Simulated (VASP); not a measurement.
LiMg, 2 atoms in the cell. The typed cell holds 2 atoms: a = 5.385 Å, b = 5.385 Å, c = 5.385 Å, α = 33.36°, β = 33.36°, γ = 33.36°.  This cell differs from its parent crystal: all Li atoms moved +0.225 Å, as atom 1 along Cartesian [1 -1 0].

```yaml
Program: VASP 6.6.1
Task: single point
Functional: LDA
Potentials_or_basis: VASP PAW LDA potentials, release 64 (Li_sv, Mg)
Cutoff: 520 eV
k_mesh: 18 × 18 × 18
Occupations: gaussian, width 0.15 eV
Spin: no spin polarisation
Dipole_correction: no
Further_INCAR_settings: ALGO = Normal; EDIFF = 1e-06; NBANDS = 10
```

Potentials or basis: VASP PAW LDA potentials, release 64 (Li_sv, Mg).

The run is started by

```bash
$ cat potpaw_LDA.64/Li_sv/POTCAR potpaw_LDA.64/Mg/POTCAR > POTCAR
$ mpirun -np 1 vasp_std > vasp.out
```

Hardware: 1 thread of Intel(R) Xeon(R) 6975P-C (Granite Rapids), with other jobs on the host.

**Question.** How long does it take, and how much memory?

**Answer.** Wall time 11 min on 1 thread of Intel(R) Xeon(R) 6975P-C (Granite Rapids), with other jobs on the host, peak memory 1.3 GiB. Counts: scf iterations 11, k points 2920.
